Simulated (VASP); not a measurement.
Ti4H, 5 atoms in the cell. The structure is tetragonal, space group P4mm (No. 99). Conventional cell: a = 4.834 Å, b = 4.834 Å, c = 3.053 Å, α = 90.00°, β = 90.00°, γ = 90.00°. Within 2.5 Å of Ti (site symmetry m) lie 3 Ti at 1.90 to 2.14 Å. Within 3.6 Å of H (site symmetry 4mm) lie 16 Ti at 2.74 to 3.54 Å and 2 H at 3.05 Å. The cell was generated, and may not be a known phase.

```yaml
Program: VASP 6.6.1
Task: single point
Functional: PBE
Potentials_or_basis: VASP PAW PBE potentials, release 64 (Ti_sv, H)
Cutoff: 500 eV
k_mesh: 4 × 4 × 6
Occupations: gaussian, width 0.1 eV
Spin: no spin polarisation
Dipole_correction: no
Further_INCAR_settings: ALGO = Normal; EDIFF = 1e-06; NBANDS = 32
```

Potentials or basis: VASP PAW PBE potentials, release 64 (Ti_sv, H).

Run with:

```console
$ cat potpaw_PBE.64/Ti_sv/POTCAR potpaw_PBE.64/H/POTCAR > POTCAR
$ mpirun -np 1 vasp_std > vasp.out
```

Hardware: 1 thread of Intel Xeon 8481C (shared host).

Task: How long does it take, and how much memory?

Result: Run time: 60 s on 1 thread of Intel Xeon 8481C, on a shared host, peak memory 0.19 GiB. Counts: scf iterations 14, k points 24.
